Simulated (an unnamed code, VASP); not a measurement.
# Two plane-wave programs on C

```
C
1.0
     1.89194   -3.20649    0.00000
     1.89194    3.20649    0.00000
     0.00000    0.00000    3.78892
C
4
Direct
  0.15250 0.84750 0.07850
  0.65250 0.34750 0.42150
  0.84750 0.15250 0.92150
  0.34750 0.65250 0.57850
```

Alike in both runs: task relaxation of cell and atoms; functional r2SCAN; k mesh 6 × 6 × 4; occupations gaussian, width 0.1 eV; no spin polarisation.

|  | VASP | unnamed code |
| --- | --- | --- |
| version | VASP 6.6.1 | unnamed code |
| potentials or method | VASP PAW PBE potentials, release 64 (C), cutoff 600 eV | scalar-relativistic, plane waves, PAW |
| valence electrons in the cell | 16 | 16 |

```csv
,VASP,unnamed code,unnamed code less VASP
"gap on the k mesh at the Fermi level, each at its own relaxed structure (eV)",0.08,0.21,+0.134
relaxed volume (Å³/atom),7.68,8.95,+1.269
relaxed cell length with the largest relative difference (Å),2.452,3.639,+1.1871
```

VASP's potentials were made for PBE, not for r2SCAN. One of these differences is far larger than is usual between the two programs; its cause wasn't traced.

Noted on VASP's run: the volume moved by over 15 %.
